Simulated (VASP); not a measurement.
Wanted: the native input for a VASP 6.6.1 run.

* Task: relaxation of cell and atoms
* Functional: PBE
* Potentials or basis: VASP PAW PBE potentials, release 64 (Cs_sv, H_h)
* Cutoff: 1230 eV
* k mesh: 6 × 6 × 4
* Occupations: gaussian, width 0.1 eV
* Spin: no spin polarisation
* Dipole correction: no
* Further INCAR settings: ALGO = Normal; EDIFF = 1e-07; IBRION = 2; EDIFFG = -0.04; NSW = 90; ISIF = 3

The structure of CsH5 lies in POSCAR:

```
CsH5
1.0
    4.4802746000      0.0000000000      0.0000000000
   -2.2401373000      3.8800316200      0.0000000000
    0.0000000000      0.0000000000      4.6029882900
Cs H
1 5
Direct
    0.3333333300      0.6666666700      0.0000000000
    0.7424639900      0.2575360100      0.5000000000
    0.7424639900      0.4849279900      0.5000000000
    0.5150720100      0.2575360100      0.5000000000
    0.0000000000      0.0000000000      0.5000000000
    0.6666666700      0.3333333300      0.0000000000
```

The cell was generated, and may not be a known phase.

The input as run:

INCAR

```
SYSTEM = CsH5
PREC     = Accurate       ! precision mode
ENCUT    = 1230           ! plane-wave cutoff, eV
EDIFF    = 1E-7           ! SCF threshold, eV
ISMEAR   = 0              ! smearing method
SIGMA    = 0.1            ! smearing width, eV
LREAL    = .False.        ! projectors in reciprocal space
LASPH    = .True.         ! aspherical terms in the spheres
NELM     = 120            ! most SCF steps
ALGO     = Normal         ! electronic algorithm
ISIF     = 3              ! what is computed and relaxed
LWAVE    = .False.        ! write WAVECAR
LCHARG   = .False.        ! write CHGCAR
GGA      = PE             ! functional
IBRION   = 2              ! ionic algorithm
NSW      = 90             ! ionic steps
EDIFFG   = -0.04          ! ionic threshold
GGA_COMPAT= .False.      
NELMIN   = 4
```

KPOINTS

```
Automatic mesh
0
Gamma
  6 6 4
  0 0 0
```

Potentials or basis: VASP PAW PBE potentials, release 64 (Cs_sv, H_h).

Launch:

```console
$ cat potpaw_PBE.64/Cs_sv/POTCAR potpaw_PBE.64/H_h/POTCAR > POTCAR
$ mpirun -np 1 vasp_std > vasp.out
```

It gave:

* Relaxed volume: 15.54 Å³/atom
* Relaxed cell: a = 4.464 Å, b = 4.464 Å, c = 5.405 Å, α = 90.00°, β = 90.00°, γ = 120.00°
* Space group after relaxing (to 0.1 Å): P-6m2 (No. 187)
* Energy gained by relaxing: 26.7 meV/atom
* Ionic steps: 11
* Pressure after relaxing: 0.0 GPa
* Largest force after relaxing: 0.014 eV/Å
* Band gap on the k mesh: 0.13 eV

Caveat: the volume moved by over 15 % at a fixed basis, so the end points are rough; spin-orbit coupling is left out, which moves the levels of the heavy elements.

It took 5.8 min on 1 thread of Intel(R) Xeon(R) 6975P-C (Granite Rapids), on a shared host, peak memory 0.47 GiB.
